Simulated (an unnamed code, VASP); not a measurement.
P: VASP beside the unnamed code

```
P
1.0
     0.00000   -4.81452    0.00000
    -4.81452    0.00000    0.00000
     0.00000    0.00000   -4.81474
P
8
Direct
  0.50000 0.50000 0.52077
  0.50000 0.50000 0.00000
  0.00000 0.50000 0.50000
  0.00000 0.50000 0.00000
  0.50000 0.00000 0.50000
  0.50000 0.00000 0.00000
  0.00000 0.00000 0.50000
  0.00000 0.00000 0.00000
```

Alike in both runs: task single point; functional PBE; dispersion D3(BJ); k mesh 12 × 12 × 12; occupations gaussian, width 0.15 eV; no spin polarisation.

|  | VASP | unnamed code |
| --- | --- | --- |
| version | VASP 6.6.1 | unnamed code |
| potentials or method | VASP PAW PBE potentials, release 64 (P) | scalar-relativistic, plane waves, PAW |
| plane-wave cutoff (eV) | 520 | 420 |
| valence electrons in the cell | 40 | 40 |

|  | VASP | unnamed code | unnamed code less VASP |
| --- | --- | --- | --- |
| gap on the k mesh at the Fermi level (eV) | none | none | - |
| pressure (GPa) | -0.1 | 0.2 | +0.34 |
| traceless stress, the component that is largest in VASP (GPa) | 0.23 | 0.24 | +0.009 |
| rms of the force components (eV/Å) | 0.112 | 0.114 | +0.0021 |

Atom by atom the forces differ by 0.005 eV/Å (rms over components). A gap of «none» marks a metal or a gap that the smearing closes.

Cost of the runs:

- unnamed code: 32 s of wall time on 1 thread of an Intel Xeon Platinum 8488C (Sapphire Rapids), started by `dft run input.yaml --threads 1 --pin off --max-ram 2560MiB --backend cpu --events-out ev --progress --plain --runs-dir out`.

Each time is that of a single run on a shared host, so it is rough. A time includes anything else that the run computed. The unnamed code was a development build. These times show the scale of the cost.
